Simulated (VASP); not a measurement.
Set up this calculation in VASP 6.6.1, as the native input.

- Task: single point
- Functional: LDA
- Potentials or basis: VASP PAW LDA potentials, release 64 (Sc_sv, Ir)
- Cutoff: 500 eV
- k mesh: 6 × 6 × 6
- Occupations: gaussian, width 0.1 eV
- Spin: no spin polarisation
- Dipole correction: no
- Further INCAR settings: ALGO = Normal; EDIFF = 1e-06; NBANDS = 38

The structure of ScIr2 lies in POSCAR:

```
ScIr2
1.0
    5.1958210000      0.0000000000      0.0000000000
    2.5979105000      4.4997129795      0.0000000000
    2.5979105000      1.4999043265      4.2423700816
Sc Ir
2 4
Direct
    0.0000000000      0.0000000000      0.0000000000
    0.2500000000      0.2500000000      0.2500000000
    0.6250000000      0.6250000000      0.6250000000
    0.1250000000      0.6250000000      0.6250000000
    0.6250000000      0.6250000000      0.1250000000
    0.6250000000      0.1250000000      0.6250000000
```

One way to write it, as run:

INCAR

```
SYSTEM = ScIr2
ALGO = Normal
EDIFF = 1E-6
ENCUT = 500
GGA_COMPAT = .False.
ISIF = 2
ISMEAR = 0
LASPH = .True.
LCHARG = .False.
LREAL = .False.
LWAVE = .False.
NBANDS = 38
NELM = 120
PREC = Accurate
SIGMA = 0.1
```

KPOINTS

```
k-points
0
Gamma
  6 6 6
  0 0 0
```

Potentials or basis: VASP PAW LDA potentials, release 64 (Sc_sv, Ir).

The run is started by

```console
$ cat potpaw_LDA.64/Sc_sv/POTCAR potpaw_LDA.64/Ir/POTCAR > POTCAR
$ mpirun -np 1 vasp_std > vasp.out
```

It gave:

The pressure is -5.7 GPa and the band gap on the k mesh is zero (bands 29 and 30 overlap by 0.62 eV).

Caveat: the cell stands under tension; spin-orbit coupling is left out, which moves the levels of the heavy elements.

Run time: 2.3 min on 1 thread of Intel Xeon 8481C, with other jobs on the host, peak memory 0.22 GiB.
